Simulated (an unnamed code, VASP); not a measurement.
# Two plane-wave programs on N

The input POSCAR:

```
N
1.0
    3.4838415837      0.0000000000      0.0000000000
   -1.7419207918      3.0170953142      0.0000000000
    0.0000000000      0.0000000000      5.4188000000
N
2
Direct
    0.3333333333      0.6666666667      0.2500000000
    0.6666666667      0.3333333333      0.7500000000
```

The input INCAR.step1:

```
PREC = Accurate
ENCUT = 520
ISMEAR = 0
SIGMA = 0.05
LREAL = False
LASPH = True
NELM = 150
ISPIN = 2
MAGMOM = 3.2 3.2
NBANDS = 16
GGA = PE
ALGO = Normal
EDIFF = 1E-4
LWAVE = True
LCHARG = False
```

The input INCAR.step2:

```
PREC = Accurate
ENCUT = 520
EDIFF = 1E-7
ISMEAR = 0
SIGMA = 0.05
LREAL = False
LASPH = True
NELM = 150
ALGO = Normal
ISIF = 2
LWAVE = False
LCHARG = False
ISPIN = 2
MAGMOM = 3.2 3.2
LORBIT = 11
METAGGA = R2SCAN
LMIXTAU = True
NBANDS = 16
ISTART = 1
```

Contents of KPOINTS:

```
regular mesh
0
Gamma
  6 6 4
```

Input for the unnamed code:

```yaml
crystal:
  lattice:
    - [3.4838415837, 0.0, 0.0]
    - [-1.7419207918, 3.0170953142, 0.0]
    - [0.0, 0.0, 5.4188]
  atoms:
    - { symbol: "N", position: [0.3333333333, 0.6666666667, 0.25], spin: 3.2 }
    - { symbol: "N", position: [0.6666666667, 0.3333333333, 0.75], spin: 3.2 }
basis:
  ecutwfc: 500
kpoints:
  mp_grid: { grid: [6, 6, 4] }
hamiltonian:
  xc: r2scan
scf:
  occupations: { method: gaussian, width: 0.05 }
output:
  forces: true
  stress: true
  eigenvalues: true
  populations: true
magnetization:
  spin_polarized: true
```

Change from the starting cell: strain -0.040 along x and y, -0.080 along z, atoms carried along.

Alike in both runs: task single point; functional r2SCAN; k mesh 6 × 6 × 4; occupations gaussian, width 0.05 eV; collinear spin.

```csv
,VASP,unnamed code
version,VASP 6.6.1,unnamed code
potentials or method,"VASP PAW PBE potentials, release 64 (N)","scalar-relativistic, plane waves, PAW"
plane-wave cutoff (eV),520,500
valence electrons in the cell,10,10
```

The unnamed code gave:

```
gap on the k mesh at the Fermi level (eV)                     : 3.36
least direct gap on the mesh (eV)                             : 3.36
pressure (GPa)                                                : 0.9
traceless stress, the component that is largest in VASP (GPa) : 0.21
net moment per atom (μB)                                      : 3.00
size of the moment on the site where the two differ most (μB) : 2.88
```

**Question.** What did VASP give for the same quantities?

**Answer.** gap on the k mesh at the Fermi level (eV): 3.37; least direct gap on the mesh (eV): 3.37; pressure (GPa): 0.8; traceless stress, the component that is largest in VASP (GPa): 0.21; net moment per atom (μB): 3.00; size of the moment on the site where the two differ most (μB): 2.00.

VASP's potentials were made for PBE, not for r2SCAN. Site moments also hang on the region over which each program counts them. The unnamed code's warnings: stability check not made.

Time and hardware:

|  | unnamed code | VASP |
| --- | --- | --- |
| wall time | 9.1 s | not given |
| run on | 1 thread | 1 core |
| processor | Arm Neoverse V1 | Intel Xeon Platinum 8488C (Sapphire Rapids) |
| launch command | `dft run input.yaml --threads 1 --pin off --max-ram 2560MiB --backend cpu --events-out ev --progress --plain --runs-dir out` | `mpirun -np 1 vasp_std > vasp.out` |

Each run was timed once on a host shared with other jobs, which can slow it. A time includes anything else that the run computed. The unnamed code was a development build. These times show the scale of the cost.
